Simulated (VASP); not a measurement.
Write the native input for VASP 6.6.1 that does the following.

```yaml
Task: single point
Functional: r2SCAN
Potentials_or_basis: VASP PAW PBE potentials, release 64 (Si, O)
Cutoff: 660 eV
k_mesh: 1 × 1 × 1
Occupations: gaussian, width 0.01 eV
Spin: no spin polarisation
Dipole_correction: no
Further_INCAR_settings: ALGO = Normal; EDIFF = 1e-06; NBANDS = 25
```

The system is SiO2.

```
Si O
1.0
    -2.47729    2.47729    3.65567
     2.47729   -2.47729    3.65567
     2.47729    2.47729   -3.65567
Si O
2 4
Direct
  0.01847 0.99476 0.00312
  0.75116 0.25660 0.48892
  0.37172 0.21585 0.33830
  0.96512 0.62095 0.84452
  0.77105 0.12833 0.14889
  0.84974 0.03762 0.65012
```

These files were run (other wordings do the same):

POSCAR

```
SiO2
1.0
   -2.4772900000      2.4772900000      3.6556710000
    2.4772900000     -2.4772900000      3.6556710000
    2.4772900000      2.4772900000     -3.6556710000
Si O
2 4
Direct
    0.0184710000     -0.0052360000      0.0031190000
    0.7511570000      0.2565980000      0.4889240000
    0.3717230000      0.2158500000      0.3382970000
    0.9651200000      0.6209520000      0.8445200000
    0.7710510000      0.1283340000      0.1488890000
    0.8497380000      0.0376200000      0.6501180000
```

INCAR.step1

```
SYSTEM = SiO2
ALGO = Normal
EDIFF = 1E-5
ENCUT = 660
GGA = PE
GGA_COMPAT = .FALSE.
ISMEAR = 0
LASPH = .TRUE.
LCHARG = .FALSE.
LREAL = .FALSE.
LWAVE = .TRUE.
NBANDS = 25
NELM = 120
PREC = Accurate
SIGMA = 0.01
```

INCAR.step2

```
SYSTEM = SiO2
ALGO = Normal
EDIFF = 1E-6
ENCUT = 660
GGA_COMPAT = .FALSE.
ISIF = 2
ISMEAR = 0
ISTART = 1
LASPH = .TRUE.
LCHARG = .FALSE.
LMIXTAU = .TRUE.
LREAL = .FALSE.
LWAVE = .FALSE.
METAGGA = R2SCAN
NBANDS = 25
NELM = 120
PREC = Accurate
SIGMA = 0.01
```

KPOINTS

```
k-points
0
G
  1 1 1
  0 0 0
```

Potentials or basis: VASP PAW PBE potentials, release 64 (Si, O).

Launch:

```bash
$ cat potpaw_PBE.64/Si/POTCAR potpaw_PBE.64/O/POTCAR > POTCAR
$ cp INCAR.step1 INCAR
$ mpirun -np 1 vasp_gam > vasp.out
$ cp INCAR.step2 INCAR
$ mpirun -np 1 vasp_gam > vasp.out
```

Results of the run:

```
Pressure      : 4.2 GPa
Largest force : 5.073 eV/Å
```

Caveat: the k points lie up to 1.53 Å⁻¹ apart, too coarse for converged energies, forces and pressures; the PAW data sets were made with another functional, which shifts forces and pressure a little.

Run time: 73 s on 1 thread of Intel Xeon 8259CL, on a shared host, peak memory 0.25 GiB.
